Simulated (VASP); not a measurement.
Write the native input for VASP 6.6.1 that does the following.

| Item | Value |
| --- | --- |
| Task | single point |
| Functional | PBE |
| Potentials or basis | VASP PAW PBE potentials, release 64 (Ca_sv, Lu) |
| Cutoff | 530 eV |
| k mesh | 3 × 3 × 4 |
| Occupations | gaussian, width 0.1 eV |
| Spin | no spin polarisation |
| Dipole correction | no |
| Second try | not_converged |
| Further INCAR settings | ALGO = All; EDIFF = 1e-06; NBANDS = 88 |

The structure of Ca3Lu5 lies in POSCAR:

```
Ca3Lu5
1.0
    9.0981537866      0.0000000000      0.0000000000
   -4.5490768933      7.8792323067      0.0000000000
    0.0000000000      0.0000000000      3.7131541156
Ca Lu
3 5
Direct
    0.0000000000      0.6041185401      0.5000000000
    0.3958814599      0.3958814599      0.5000000000
    0.6041185401      0.0000000000      0.5000000000
    0.6666666667      0.3333333333      0.0000000000
    0.3333333333      0.6666666667      0.0000000000
    0.0000000000      0.2409233877      0.0000000000
    0.2409233877      0.0000000000      0.0000000000
    0.7590766123      0.7590766123      0.0000000000
```

The cell was generated, and may not be a known phase.

One way to write it, as run:

INCAR

```
SYSTEM = Ca3Lu5
  PREC = Accurate
  ENCUT = 530
  EDIFF = 1E-6
  ISMEAR = 0
  SIGMA = 0.1
  LREAL = .False.
  LASPH = .True.
  NELM = 300
  ALGO = All
  ISIF = 2
  LWAVE = .False.
  LCHARG = .False.
  GGA = PE
  NBANDS = 88
  GGA_COMPAT = .False.
  ISEARCH = 1
  KPAR = 4
```

KPOINTS

```
Automatic mesh
0
Gamma
  3 3 4
  0 0 0
```

Potentials or basis: VASP PAW PBE potentials, release 64 (Ca_sv, Lu).

The run is started by

```sh
$ cat potpaw_PBE.64/Ca_sv/POTCAR potpaw_PBE.64/Lu/POTCAR > POTCAR
$ mpirun -np 4 vasp_std > vasp.out
```

Results of the run:

- Pressure: 0.1 GPa
- Largest force: 0.005 eV/Å
- Band gap on the k mesh: zero (an odd number of electrons rules out a gap without spin polarisation)

Caveat: the k points lie up to 0.42 Å⁻¹ apart, too coarse for converged energies and pressures of a metal; spin-orbit coupling is left out, which moves the levels of the heavy elements.

Wall time 3.8 min on 4 MPI ranks on Intel(R) Xeon(R) Platinum 8375C CPU @ 2.90GHz (Ice Lake), on a shared host, peak memory 0.64 GiB a rank.
